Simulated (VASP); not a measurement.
# GaAs (F-43m) in VASP: single point with PBE

Aim: the single point of GaAs with PBE.

Program: VASP 6.6.1. These are calculated values, not measurements. Logs are shortened: lines on timing, memory, paths and dates and some standing lists are left out, and cuts for length are marked.

### Step 1. The cell of the first run

The structure is cubic, space group F-43m (No. 216). The conventional cell has a = 5.746 Å, b = 5.746 Å, c = 5.746 Å, α = 90.00°, β = 90.00°, γ = 90.00°. Within 3.3 Å of Ga (site symmetry -43m) lie 4 As at 2.49 Å. Within 3.3 Å of As (site symmetry -43m) lie 4 Ga at 2.49 Å.

### Step 2. Single point, PBE

Input file INCAR:

```
SYSTEM = GaAs
ALGO = Normal
EDIFF = 1E-6
ENCUT = 500
GGA = PE
GGA_COMPAT = .FALSE.
ISIF = 2
ISMEAR = 0
LASPH = .TRUE.
LCHARG = .TRUE.
LELF = .TRUE.
LREAL = .FALSE.
LVHAR = .TRUE.
LWAVE = .FALSE.
NBANDS = 16
NELM = 120
PREC = Accurate
SIGMA = 0.01
```

Input file KPOINTS:

```
k-points
0
G
  10 10 10
  0 0 0
```

Input file POSCAR:

```
GaAs
1.0
    0.0000000000      2.8729562186      2.8729562186
    2.8729562186      0.0000000000      2.8729562186
    2.8729562186      2.8729562186      0.0000000000
Ga As
1 1
Direct
    0.0000000000      0.0000000000      0.0000000000
    0.2500000000      0.2500000000      0.2500000000
```

Potentials or basis: VASP PAW PBE potentials, release 64 (Ga_d, As).

Started as:

```sh
$ cat potpaw_PBE.64/Ga_d/POTCAR potpaw_PBE.64/As/POTCAR > POTCAR
$ mpirun -np 1 vasp_std > vasp.out
```

OUTCAR:

```text
SYSTEM = GaAs
   EDIFF = 1E-6
   ENCUT = 500
   GGA = PE
   ISIF = 2
   ISMEAR = 0
   LASPH = .TRUE.
   LREAL = .FALSE.
   NELM = 120
   PREC = Accurate

 ion  position               nearest neighbor table
   1  0.000  0.000  0.000-   2 2.49   2 2.49   2 2.49   2 2.49
   2  0.250  0.250  0.250-   1 2.49   1 2.49   1 2.49   1 2.49

  LATTYP: Found a face centered cubic cell.
 ALAT       =     5.7459124372

  Lattice vectors:

 A1 = (   0.0000000000,   2.8729562186,   2.8729562186)
 A2 = (   2.8729562186,   0.0000000000,   2.8729562186)
 A3 = (   2.8729562186,   2.8729562186,   0.0000000000)

Analysis of symmetry for initial positions (statically):
=====================================================================
 Subroutine PRICEL returns:
 Original cell was already a primitive cell.

 Routine SETGRP: Setting up the symmetry group for a
 face centered cubic supercell.

 Subroutine GETGRP returns: Found 24 space group operations
 (whereof 24 operations were pure point group operations)
 out of a pool of 48 trial point group operations.

The static configuration has the point symmetry T_d .

Analysis of symmetry for dynamics (positions and initial velocities):
=====================================================================
 Subroutine PRICEL returns:
 Original cell was already a primitive cell.

 Routine SETGRP: Setting up the symmetry group for a
 face centered cubic supercell.

 Subroutine GETGRP returns: Found 24 space group operations
 (whereof 24 operations were pure point group operations)
 out of a pool of 48 trial point group operations.

The dynamic configuration has the point symmetry T_d .

 Subroutine INISYM returns: Found 24 space group operations
 (whereof 24 operations are pure point group operations),
 and found     1 'primitive' translations

----------------------------------------------------------------------------------------

                                     Primitive cell

  volume of cell :      47.4261

  direct lattice vectors                    reciprocal lattice vectors
     0.000000000  2.872956219  2.872956219    -0.174036763  0.174036763  0.174036763
     2.872956219  0.000000000  2.872956219     0.174036763 -0.174036763  0.174036763
     2.872956219  2.872956219  0.000000000     0.174036763  0.174036763 -0.174036763

  length of vectors
     4.062973648  4.062973648  4.062973648     0.301440516  0.301440516  0.301440516

  position of ions in fractional coordinates (direct lattice)
[... 79 lines left out ...]
   EDIFF  = 0.1E-05   stopping-criterion for ELM
   LREAL  =      F    real-space projection
   EDIFFG = 0.1E-04   stopping-criterion for IOM
   NSW    =      0    number of steps for IOM
   IBRION =     -1    ionic relax: 0-MD 1-quasi-New 2-CG
   NFREE  =      0    steps in history (QN), initial steepest desc. (CG)
   ISIF   =      2    stress and relaxation
   ISYM   =      2    0-nonsym 1-usesym 2-fastsym
   POTIM  = 0.5000    time-step for ionic-motion
   TEBEG  =    0.0;   TEEND  =   0.0 temperature during run
   PSTRESS=    0.0 pullay stress
   NELECT =      18.0000    total number of electrons
   NUPDOWN=      -1.0000    fix difference up-down
   EMIN   =  10.00;   EMAX   =-10.00  energy-range for DOS
   EFERMI =   0.00;   METHOD = LEGACY
   ISMEAR =     0;   SIGMA  =   0.01  broadening in eV -4-tet -1-fermi 0-gaus
   EFERMI_NEDOS =   21; number of points for ismear=-14 and -15
   IALGO  =     38    algorithm
   IMIX   =      4    mixing-type and parameters
     AMIX     =   0.40;   BMIX     =  1.00
     AMIX_MAG =   1.60;   BMIX_MAG =  1.00
  volume/ion in A,a.u.               =      23.71       160.02
  Fermi-wavevector in a.u.,A,eV,Ry     =   1.185296  2.239884 19.115173  1.404926
  Thomas-Fermi vector in A             =   2.321492
   LORBIT       =      0    0 simple, 1 ext, 2 COOP (PROOUT), +10 PAW based schemes
   GGA     = PE    functional components
   LHFCALC =     F    Hartree Fock is set to
   AEXX    =    0.0000 exact exchange contribution
   IVDW    =     0    specifies the selected vdW correction
   LEPSILON=     F    determine dielectric tensor
   LRPA    =     F    only Hartree local field effects (RPA)
 non-spin polarized calculation
 Gauss-broadening in eV      SIGMA  =   0.01
  energy-cutoff  :      500.00
  volume of cell :       47.43
 maximum number of plane-waves:      1243
 NGX is ok and might be reduce to    30

 number of electron      17.9999987 magnetization

 Free energy of the ion-electron system (eV)
  ---------------------------------------------------
  ext. energy  EPLUGINS =         0.00000000
  ---------------------------------------------------
  free energy    TOTEN  =        -8.27514565 eV

  energy without entropy =       -8.27514565  energy(sigma->0) =       -8.27514565

 E-fermi :   3.5568     XC(G=0):  -9.3716

 val. band max:        3.4870772308   @ k =   0.0000   0.0000   0.0000
 cond. band min:       3.6481493029   @ k =   0.0000   0.0000   0.0000
 fundamental gap:      0.1610720721
 Fermi energy:         3.5568213533

 k-point     1 :       0.0000    0.0000    0.0000
  band No.  band energies     occupation
      1     -11.2392      2.00000
      2     -11.2392      2.00000
      3     -11.2392      2.00000
      4     -11.1713      2.00000
      5     -11.1713      2.00000
      6      -8.9007      2.00000
[... 433 lines left out ...]
      3     -11.2076      2.00000
      4     -11.1856      2.00000
      5     -11.1631      2.00000
      6      -7.2941      2.00000
[... 8 lines left out ...]
     15      15.5512      0.00000
     16      15.9805      0.00000

 [... further k-points ...]

------------------------ aborting loop because EDIFF is reached ----------------------------------------

  FORCE on cell =-STRESS in cart. coord.  units (eV):
  Direction    XX          YY          ZZ          XY          YZ          ZX
  --------------------------------------------------------------------------------------
  -------------------------------------------------------------------------------------
  Total        0.0359629      0.0359629      0.0359629      0.0000000      0.0000000      0.0000000
  in kB        1.2149217      1.2149217      1.2149217      0.0000000      0.0000000      0.0000000
  external PRESSURE =       1.2149217 kB  Pullay stress =       0.0000000 kB

 VOLUME and BASIS-vectors are now :
 -----------------------------------------------------------------------------
  energy-cutoff  :      500.00
  volume of cell :       47.43
      direct lattice vectors                 reciprocal lattice vectors
     0.000000000  2.872956219  2.872956219    -0.174036763  0.174036763  0.174036763
     2.872956219  0.000000000  2.872956219     0.174036763 -0.174036763  0.174036763
     2.872956219  2.872956219  0.000000000     0.174036763  0.174036763 -0.174036763

 POSITION                                       TOTAL-FORCE (eV/Angst)
 -----------------------------------------------------------------------------------
      0.00000      0.00000      0.00000         0.000000      0.000000      0.000000
      1.43648      1.43648      1.43648        -0.000000     -0.000000     -0.000000
 -----------------------------------------------------------------------------------
    total drift:                                0.000000      0.000000      0.000000

  FREE ENERGIE OF THE ION-ELECTRON SYSTEM (eV)
  ---------------------------------------------------
  free  energy   TOTEN  =        -8.2751456539 eV

  energy  without entropy=       -8.2751456539  energy(sigma->0) =       -8.27514565
```

OSZICAR:

```text
N       E                     dE             d eps       ncg     rms          rms(c)
DAV:   1     0.810154990777E+02    0.81015E+02   -0.88107E+03  1536   0.150E+03
DAV:   2    -0.197775042699E+01   -0.82993E+02   -0.79645E+02  1704   0.303E+02
DAV:   3    -0.832954452397E+01   -0.63518E+01   -0.63328E+01  1848   0.650E+01
DAV:   4    -0.842365145773E+01   -0.94107E-01   -0.94096E-01  1824   0.877E+00
DAV:   5    -0.842505402988E+01   -0.14026E-02   -0.14026E-02  1952   0.956E-01    0.276E+00
DAV:   6    -0.829054304302E+01    0.13451E+00   -0.21062E-01  2328   0.751E+00    0.165E+00
DAV:   7    -0.827373575471E+01    0.16807E-01   -0.57244E-02  1848   0.166E+00    0.555E-01
DAV:   8    -0.827462392745E+01   -0.88817E-03   -0.96956E-03  1800   0.109E+00    0.943E-02
DAV:   9    -0.827502544302E+01   -0.40152E-03   -0.92168E-04  1840   0.367E-01    0.524E-02
DAV:  10    -0.827509205707E+01   -0.66614E-04   -0.67604E-05  2064   0.762E-02    0.284E-02
DAV:  11    -0.827514530425E+01   -0.53247E-04   -0.76459E-05  1680   0.631E-02    0.364E-03
DAV:  12    -0.827514565389E+01   -0.34964E-06   -0.11028E-06  1568   0.140E-02
   1 F= -.82751457E+01 E0= -.82751457E+01  d E =-.126853E-25
```

stdout:

```text
POSCAR found type information on POSCAR GaAs
 POSCAR found :  2 types and       2 ions
 scaLAPACK will be used
 LDA part: xc-table for (Slater+PW92), standard interpolation
 POSCAR, INCAR and KPOINTS ok, starting setup
 FFT: planning ... GRIDC
 FFT: planning ... GRID_SOFT
 FFT: planning ... GRID
 WAVECAR not read
 entering main loop
```

It took 33 s on 1 thread of Intel Xeon 8481C, shared host; peak memory 0.19 GiB.

Results:

```
Free energy            : -8.2751 eV
Pressure               : 0.1 GPa
Band gap on the k mesh : 0.16 eV
```

Caveat: semilocal functionals underestimate gaps, and a narrow one can read as zero.
